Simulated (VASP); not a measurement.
# Ni3H2 (P-3m1) in VASP: notebook, part 2 of 2

VASP 6.6.1. The steps go on from the part before.

## Step 4: Single point, PBE, collinear spin, ferromagnetic start

This run uses another cell than the first one, of 8.08 Å³/atom.

Input file INCAR:

```
SYSTEM = Ni3H2
  PREC = Accurate
  ENCUT = 520
  EDIFF = 1E-7
  ISMEAR = 0
  SIGMA = 0.1
  LREAL = .FALSE.
  LASPH = .TRUE.
  NELM = 150
  ALGO = Normal
  ISIF = 2
  LWAVE = .FALSE.
  LCHARG = .TRUE.
  ISPIN = 2
  MAGMOM = 2 2 2 0 0
  LORBIT = 11
  LMAXMIX = 4
  GGA = PE
  LELF = .TRUE.
  LVHAR = .TRUE.
  NBANDS = 28
```

Input file KPOINTS:

```
Automatic mesh
0
G
  6 6 4
  0 0 0
```

Input file POSCAR:

```
Ni3H2
1.0
    3.1067476950      0.0000000000      0.0000000000
   -1.5533738475      2.6905224270      0.0000000000
    0.0000000000      0.0000000000      4.8335947641
Ni H
3 2
Direct
    0.0000000000      0.0000000000      0.0000000000
    0.3333333333      0.6666666667      0.6450000000
    0.6666666667      0.3333333333      0.3550000000
    0.3333333333      0.6666666667      0.2450000000
    0.6666666667      0.3333333333      0.7550000000
```

Potentials or basis: VASP PAW PBE potentials, release 64 (Ni, H).

Started as:

```
> cat potpaw_PBE.64/Ni/POTCAR potpaw_PBE.64/H/POTCAR > POTCAR
> mpirun -np 1 vasp_std > vasp.out
```

OUTCAR:

```text
SYSTEM = Ni3H2
   PREC = Accurate
   ENCUT = 520
   EDIFF = 1E-7
   ISMEAR = 0
   LREAL = .FALSE.
   LASPH = .TRUE.
   NELM = 150
   ISIF = 2
   ISPIN = 2
   LORBIT = 11
   GGA = PE

 ion  position               nearest neighbor table
   1  0.000  0.000  0.000-   2 2.48   3 2.48   2 2.48   3 2.48   3 2.48   2 2.48
   2  0.333  0.667  0.645-   5 1.87   5 1.87   5 1.87   4 1.93   3 2.28   3 2.28   3 2.28   1 2.48
                             1 2.48   1 2.48
   3  0.667  0.333  0.355-   4 1.87   4 1.87   4 1.87   5 1.93   2 2.28   2 2.28   2 2.28   1 2.48
[... 1725 lines left out ...]
     0.000000000  0.000000000  4.833594764     0.000000000  0.000000000  0.206885361

 POSITION                                       TOTAL-FORCE (eV/Angst)
 -----------------------------------------------------------------------------------
      0.00000      0.00000      0.00000         0.000000      0.000000     -0.000000
     -0.00000      1.79368      3.11767        -0.000000      0.000000      1.512490
      1.55337      0.89684      1.71593        -0.000000     -0.000000     -1.512490
     -0.00000      1.79368      1.18423         0.000000      0.000000      0.117029
      1.55337      0.89684      3.64936         0.000000     -0.000000     -0.117029
 -----------------------------------------------------------------------------------
    total drift:                                0.000000      0.000000      0.000000

  FREE ENERGIE OF THE ION-ELECTRON SYSTEM (eV)
  ---------------------------------------------------
  free  energy   TOTEN  =       -21.6729321797 eV

  energy  without entropy=      -21.6500923284  energy(sigma->0) =      -21.66151225

 total charge

# of ion       s       p       d       tot
------------------------------------------
    1        0.401   0.357   8.412   9.170
    2        0.469   0.478   8.461   9.409
    3        0.469   0.478   8.461   9.409
    4        0.455   0.029   0.000   0.484
    5        0.455   0.029   0.000   0.484
--------------------------------------------------
tot          2.251   1.370  25.335  28.956

 magnetization (x)

# of ion       s       p       d       tot
------------------------------------------
    1        0.000   0.000   0.000   0.000
    2       -0.000   0.000   0.000   0.000
    3       -0.000   0.000   0.000   0.000
    4        0.000  -0.000   0.000   0.000
    5        0.000  -0.000   0.000   0.000
--------------------------------------------------
tot          0.000   0.000   0.000   0.000
```

Run time: 88 s. Hardware: 1 thread of AMD EPYC 7R13 (Zen 3), shared host; peak memory 0.16 GiB.

Results:

| Item | Value |
| --- | --- |
| Free energy | -21.6729 eV |
| Pressure | -0.8 GPa |
| Largest force | 1.512 eV/Å |
| Band gap on the k mesh | zero (filled and empty bands overlap) |
| Net moment | 0.00 μB per cell |
| Valence electrons inside the program's atomic spheres | Ni 9.17, 9.41 (each value once); H 0.48 |

Forces on the atoms (eV/Å):
```
Ni   0.000  0.000  0.000
Ni   0.000  0.000  1.512
Ni   0.000  0.000 -1.512
H    0.000  0.000  0.117
H    0.000  0.000 -0.117
```

Caveat: the k points lie up to 0.39 Å⁻¹ apart, too coarse for converged energies and pressures of a metal; the moments typed at the start vanished in this run; forces of over 1 eV/Å act on the atoms, so gaps and moduli don't describe the material at rest.

## Step 5: Single point, PBE

This run uses another cell than the first one, of 7.34 Å³/atom.

Input file INCAR:

```
PREC     = Accurate       # precision mode
ENCUT    = 520            # plane-wave cutoff, eV
EDIFF    = 1E-6           # SCF threshold, eV
ISMEAR   = 0              # smearing method
SIGMA    = 0.1            # smearing width, eV
LREAL    = False          # projectors in reciprocal space
LASPH    = True           # aspherical terms in the spheres
NELM     = 80             # most SCF steps
ALGO     = Normal         # electronic algorithm
ISIF     = 2              # what is computed and relaxed
LWAVE    = False          # write WAVECAR
LCHARG   = True           # write CHGCAR
GGA      = PE             # functional
LELF     = True           # ELF
LVHAR    = True         
NBANDS   = 24             # bands
```

Input file KPOINTS:

```
Automatic mesh
0
Gamma
  18 18 6
```

Input file POSCAR:

```
Ni3H2
1.0
    2.5847798368      0.0000000000      0.0000000000
   -1.2923899184      2.2384850019      0.0000000000
    0.0000000000      0.0000000000      6.3423341010
Ni H
3 2
Direct
    0.0000000000      0.0000000000      0.0000000000
    0.3333333333      0.6666666667      0.6595499923
    0.6666666667      0.3333333333      0.3404500077
    0.3333333333      0.6666666667      0.1783960661
    0.6666666667      0.3333333333      0.8216039339
```

Potentials or basis: VASP PAW PBE potentials, release 64 (Ni, H).

Started as:

```
> cat potpaw_PBE.64/Ni/POTCAR potpaw_PBE.64/H/POTCAR > POTCAR
> mpirun -np 1 vasp_std > vasp.out
```

OUTCAR:

```text
PREC = Accurate
   ENCUT = 520
   EDIFF = 1E-6
   ISMEAR = 0
   LREAL = False
   LASPH = True
   NELM = 80
   ISIF = 2
   GGA = PE

 ion  position               nearest neighbor table
   1  0.000  0.000  0.000-   4 1.87   5 1.87   5 1.87   4 1.87   5 1.87   4 1.87   2 2.62   3 2.62
                             2 2.62   3 2.62   3 2.62   2 2.62
   2  0.333  0.667  0.660-   5 1.81   5 1.81   5 1.81   3 2.51   3 2.51   3 2.51   1 2.62   1 2.62
                             1 2.62
   3  0.667  0.333  0.340-   4 1.81   4 1.81   4 1.81   2 2.51   2 2.51   2 2.51   1 2.62   1 2.62
                             1 2.62
   4  0.333  0.667  0.178-   3 1.81   3 1.81   3 1.81   1 1.87   1 1.87   1 1.87
   5  0.667  0.333  0.822-   2 1.81   2 1.81   2 1.81   1 1.87   1 1.87   1 1.87

  LATTYP: Found a hexagonal cell.
 ALAT       =     2.5847798368
 C/A-ratio  =     2.4537231414

  Lattice vectors:

 A1 = (   2.5847798368,   0.0000000000,   0.0000000000)
 A2 = (  -1.2923899184,   2.2384850019,   0.0000000000)
 A3 = (   0.0000000000,   0.0000000000,   6.3423341010)

Analysis of symmetry for initial positions (statically):
=====================================================================
 Subroutine PRICEL returns:
 Original cell was already a primitive cell.
[... 173 lines left out ...]

  energy without entropy =      -23.29081498  energy(sigma->0) =      -23.30012707

 E-fermi :   8.9719     XC(G=0): -13.1440

 val. band max:        8.9711558090   @ k =   0.2778   0.1667   0.3333
 cond. band min:       8.9756625087   @ k =   0.3333   0.0556   0.1667
 fundamental gap:      0.0045066997
 Fermi energy:         8.9719031185

 k-point     1 :       0.0000    0.0000    0.0000
  band No.  band energies     occupation
      1      -2.6635      2.00000
      2       0.0335      2.00000
      3       3.0658      2.00000
      4       5.9831      2.00000
      5       6.5782      2.00000
      6       7.0469      2.00000
[... 637 lines left out ...]
     23      19.5720      0.00000
     24      21.4077      0.00000

 [... further k-points ...]
[... 5 lines left out ...]
  --------------------------------------------------------------------------------------
  -------------------------------------------------------------------------------------
  Total       -0.0043340     -0.0043340     -0.0153946      0.0000000      0.0000000     -0.0000000
  in kB       -0.1892221     -0.1892221     -0.6721290      0.0000000      0.0000000     -0.0000000
  external PRESSURE =      -0.3501911 kB  Pullay stress =       0.0000000 kB

 VOLUME and BASIS-vectors are now :
 -----------------------------------------------------------------------------
  energy-cutoff  :      520.00
  volume of cell :       36.70
      direct lattice vectors                 reciprocal lattice vectors
     2.584779837  0.000000000  0.000000000     0.386880146  0.223365356  0.000000000
    -1.292389918  2.238485002  0.000000000     0.000000000  0.446730713  0.000000000
     0.000000000  0.000000000  6.342334101     0.000000000  0.000000000  0.157670659

 POSITION                                       TOTAL-FORCE (eV/Angst)
 -----------------------------------------------------------------------------------
      0.00000      0.00000      0.00000         0.000000      0.000000     -0.000000
     -0.00000      1.49232      4.18309         0.000000     -0.000000     -0.011887
      1.29239      0.74616      2.15925        -0.000000      0.000000      0.011887
     -0.00000      1.49232      1.13145         0.000000      0.000000     -0.005906
      1.29239      0.74616      5.21089         0.000000     -0.000000      0.005906
 -----------------------------------------------------------------------------------
    total drift:                                0.000000     -0.000000      0.000000

  FREE ENERGIE OF THE ION-ELECTRON SYSTEM (eV)
  ---------------------------------------------------
  free  energy   TOTEN  =       -23.3094391673 eV

  energy  without entropy=      -23.2908149813  energy(sigma->0) =      -23.30012707
```

stdout:

```text
POSCAR found type information on POSCAR NiH
 POSCAR found :  2 types and       5 ions
 scaLAPACK will be used
 LDA part: xc-table for (Slater+PW92), standard interpolation
 POSCAR, INCAR and KPOINTS ok, starting setup
 FFT: planning ... GRIDC
 FFT: planning ... GRID_SOFT
 FFT: planning ... GRID
 WAVECAR not read
 entering main loop
```

Run time: 3.3 min. Hardware: 1 thread of AMD EPYC 7R13 (Zen 3), shared host; peak memory 0.23 GiB.

What came out:

```
Free energy            : -23.3094 eV
Pressure               : 0.0 GPa
Largest force          : 0.012 eV/Å
Band gap on the k mesh : zero (bands 16 and 17 overlap by 2.32 eV)
```

Forces on the atoms (eV/Å):
```
Ni   0.000  0.000  0.000
Ni   0.000  0.000 -0.012
Ni   0.000  0.000  0.012
H    0.000  0.000 -0.006
H    0.000  0.000  0.006
```

Levels at points of the mesh, in eV from the Fermi level:
```csv
k point,band 12,band 13,band 14,band 15,band 16,band 17,band 18,band 19,band 20,band 21
"(0.00, 0.00, 0.00)",-1.75,-0.94,-0.94,-0.67,-0.67,-0.47,-0.47,6.98,7.65,14.56
"(0.50, 0.00, 0.00)",-0.24,-0.18,-0.05,-0.02,0.34,0.57,1.23,4.30,5.34,5.98
"(0.00, 0.00, 0.50)",-1.66,-1.03,-1.03,-0.95,-0.95,-0.23,-0.23,4.27,12.14,13.38
"(0.50, 0.00, 0.50)",-0.68,-0.27,-0.27,-0.16,-0.09,1.31,1.55,4.28,6.12,7.74
```

## Step 6: Relaxation of cell and atoms, PBE

Input file INCAR:

```
SYSTEM = Ni3H2
PREC = Accurate
ENCUT = 600
EDIFF = 1E-6
ISMEAR = 0
SIGMA = 0.1
LREAL = .False.
LASPH = .True.
NELM = 100
ALGO = Normal
ISIF = 3
LWAVE = .False.
LCHARG = .False.
GGA = PE
IBRION = 2
NSW = 100
EDIFFG = -0.01
```

Input file KPOINTS:

```
regular mesh
0
Gamma
  18 18 6
  0 0 0
```

Input file POSCAR:

```
Ni3H2
1.0
    2.5754003950      0.0000000000      0.0000000000
   -1.2877001975      2.2303621670      0.0000000000
    0.0000000000      0.0000000000      6.3741629857
Ni H
3 2
Direct
    0.0000000000      0.0000000000      0.0000000000
    0.3333333333      0.6666666667      0.6594525211
    0.6666666667      0.3333333333      0.3405474789
    0.3333333333      0.6666666667      0.1803519700
    0.6666666667      0.3333333333      0.8196480300
```

Potentials or basis: VASP PAW PBE potentials, release 64 (Ni, H).

Started as:

```
> cat potpaw_PBE.64/Ni/POTCAR potpaw_PBE.64/H/POTCAR > POTCAR
> mpirun -np 1 vasp_std > vasp.out
```

OUTCAR:

```text
SYSTEM = Ni3H2
   PREC = Accurate
   ENCUT = 600
   EDIFF = 1E-6
   ISMEAR = 0
   LREAL = .False.
   LASPH = .True.
   NELM = 100
   ISIF = 3
   GGA = PE
   IBRION = 2
   NSW = 100
   EDIFFG = -0.01

 ion  position               nearest neighbor table
   1  0.000  0.000  0.000-   4 1.88   5 1.88   5 1.88   4 1.88   5 1.88   4 1.88   2 2.63   3 2.63
                             2 2.63   3 2.63   3 2.63   2 2.63
   2  0.333  0.667  0.659-   5 1.80   5 1.80   5 1.80   3 2.52   3 2.52   3 2.52   1 2.63   1 2.63
                             1 2.63
   3  0.667  0.333  0.341-   4 1.80   4 1.80   4 1.80   2 2.52   2 2.52   2 2.52   1 2.63   1 2.63
                             1 2.63
   4  0.333  0.667  0.180-   3 1.80   3 1.80   3 1.80   1 1.88   1 1.88   1 1.88
   5  0.667  0.333  0.820-   2 1.80   2 1.80   2 1.80   1 1.88   1 1.88   1 1.88

  LATTYP: Found a hexagonal cell.
[... 389 lines left out ...]

 Free energy of the ion-electron system (eV)
  ---------------------------------------------------
  ext. energy  EPLUGINS =         0.00000000
  ---------------------------------------------------
  free energy    TOTEN  =       -23.30958276 eV

  energy without entropy =      -23.29092483  energy(sigma->0) =      -23.30025379

 E-fermi :   8.9722     XC(G=0): -13.1442

 val. band max:        8.9713742201   @ k =   0.2778   0.1667   0.3333
 cond. band min:       8.9760919851   @ k =   0.3333   0.0556   0.1667
 fundamental gap:      0.0047177650
 Fermi energy:         8.9722206985

 k-point     1 :       0.0000    0.0000    0.0000
  band No.  band energies     occupation
      1      -2.6633      2.00000
      2       0.0385      2.00000
      3       3.0617      2.00000
      4       5.9792      2.00000
      5       6.5784      2.00000
      6       7.0465      2.00000
[... 541 lines left out ...]
     19      13.5300      0.00000
     20      14.2488      0.00000

 [... further k-points ...]
[... 5 lines left out ...]
  --------------------------------------------------------------------------------------
  -------------------------------------------------------------------------------------
  Total       -0.0087296     -0.0087296     -0.0165106      0.0000000      0.0000000      0.0000000
  in kB       -0.3811448     -0.3811448     -0.7208747      0.0000000      0.0000000      0.0000000
  external PRESSURE =      -0.4943881 kB  Pullay stress =       0.0000000 kB
[... 20 lines left out ...]
  FREE ENERGIE OF THE ION-ELECTRON SYSTEM (eV)
  ---------------------------------------------------
  free  energy   TOTEN  =       -23.3095827642 eV

  energy  without entropy=      -23.2909248255  energy(sigma->0) =      -23.30025379

 reached required accuracy - stopping structural energy minimisation
```

CONTCAR:

```text
Ni3H2
   1.00000000000000
     2.5846925703595387   -0.0000000000000000    0.0000000000000000
    -1.2923462851797693    2.2384094269179267   -0.0000000000000000
     0.0000000000000000   -0.0000000000000000    6.3425635035966765
  Ni              H
     3     2
Direct
     0.0000000000000000    0.0000000000000000    0.0000000000000000
     0.3333333332999970    0.6666666667000030    0.6594089953263765
     0.6666666667000030    0.3333333332999970    0.3405910046736234
     0.3333333332999970    0.6666666667000030    0.1781640988155495
     0.6666666667000030    0.3333333332999970    0.8218359011844505

  0.00000000E+00  0.00000000E+00  0.00000000E+00
  0.00000000E+00  0.00000000E+00  0.00000000E+00
  0.00000000E+00  0.00000000E+00  0.00000000E+00
  0.00000000E+00  0.00000000E+00  0.00000000E+00
  0.00000000E+00  0.00000000E+00  0.00000000E+00
```

Run time: 30 min. Hardware: 1 thread of AMD EPYC 7R13 (Zen 3), shared host; peak memory 0.27 GiB.

What came out:

| Quantity | Value |
| --- | --- |
| Free energy | -23.3096 eV |
| Relaxed volume | 7.34 Å³/atom |
| Relaxed cell | a = 2.585 Å, b = 2.585 Å, c = 6.343 Å, α = 90.00°, β = 90.00°, γ = 120.00° |
| Space group after relaxing (to 0.1 Å) | P-3m1 (No. 164) |
| Energy gained by relaxing | 0.3 meV/atom |
| Ionic steps | 16 |
| Pressure after relaxing | 0.0 GPa |
| Band gap on the k mesh | zero (bands 16 and 17 overlap by 2.31 eV) |

Forces on the atoms (eV/Å):
```
Ni   0.000  0.000  0.000
Ni   0.000  0.000  0.001
Ni   0.000  0.000 -0.001
H    0.000  0.000 -0.003
H    0.000  0.000  0.003
```

The path:
```tsv
step	energy change (eV)	largest force (eV/Å)	pressure (GPa)	volume (Å³)
1	0.0000	0.0367	0.45	36.61
2	-0.0009	0.0310	-0.07	36.72
3	-0.0011	0.0270	-0.51	36.80
4	-0.0015	0.0218	-0.25	36.71
5	-0.0015	0.0174	0.15	36.64
6	-0.0015	0.0196	0.14	36.68
7	-0.0015	0.0211	-0.01	36.70
8	-0.0015	0.0206	-0.13	36.69
9	-0.0015	0.0201	0.01	36.68
10	-0.0016	0.0169	0.06	36.68
11	-0.0016	0.0190	0.11	36.68
12	-0.0017	0.0136	0.06	36.70
13	-0.0017	0.0052	-0.37	36.74
14	-0.0017	0.0099	-0.27	36.72
15	-0.0017	0.0116	-0.15	36.71
16	-0.0017	0.0027	-0.05	36.70
```

Final structure:
```
Ni H
1.0
     2.58469    0.00000    0.00000
    -1.29235    2.23841    0.00000
     0.00000    0.00000    6.34256
Ni H
3 2
Direct
  0.00000 0.00000 0.00000
  0.33333 0.66667 0.65941
  0.66667 0.33333 0.34059
  0.33333 0.66667 0.17816
  0.66667 0.33333 0.82184
```

Levels at points of the mesh, in eV from the Fermi level:
```tsv
k point	band 12	band 13	band 14	band 15	band 16	band 17	band 18	band 19	band 20
(0.00, 0.00, 0.00)	-1.75	-0.94	-0.94	-0.67	-0.67	-0.47	-0.47	6.98	7.64
(0.50, 0.00, 0.00)	-0.24	-0.18	-0.05	-0.02	0.34	0.58	1.24	4.30	5.34
(0.00, 0.00, 0.50)	-1.66	-1.03	-1.03	-0.95	-0.95	-0.23	-0.23	4.27	12.15
(0.50, 0.00, 0.50)	-0.68	-0.27	-0.27	-0.16	-0.09	1.31	1.55	4.28	6.11
```

Spin polarisation is off, so any magnetic state and its effect on volume and gap are missing.

## Step 7: The runs side by side

| task | cell | k mesh | cutoff (eV) | gap on the mesh (eV) | pressure (GPa) | relaxed volume (Å³/atom) | largest force (eV/Å) |
| --- | --- | --- | --- | --- | --- | --- | --- |
| single point | a = 2.575, b = 2.575, c = 6.374 Å, angles 90.0, 90.0, 120.0°, 5 atoms, atomic positions A | 6 × 6 × 4 | 520 | none | 0.3 | - | 0.01 |
| relaxation of cell and atoms | relaxed from a = 3.107, b = 3.107, c = 4.834 Å, angles 90.0, 90.0, 120.0°, 5 atoms, atomic positions B | 6 × 6 × 4 | 600 | none | 0.5 | 7.31 | 0.04 |
| single point | a = 2.585, b = 2.585, c = 6.342 Å, angles 90.0, 90.0, 120.0°, 5 atoms, atomic positions C | 18 × 18 × 6 | 520 | none | 0.0 | - | 0.01 |
| relaxation of cell and atoms | relaxed from a = 2.575, b = 2.575, c = 6.374 Å, angles 90.0, 90.0, 120.0°, 5 atoms, atomic positions A | 18 × 18 × 6 | 600 | none | 0.0 | 7.34 | - |

Alike in all rows: level PBE; potentials or basis VASP PAW PBE potentials, release 64 (Ni, H); no spin polarisation; smearing gaussian 0.1 eV.

Caveats: some runs use coarse meshes; a cell axis changed by over 15 % at a fixed basis, so the end point is rough (at least some runs).

Total energies depend on the potentials used, so only differences within one code and one set of settings carry meaning.

The gap in the log of VASP goes by the Fermi energy; the results here count the filled bands.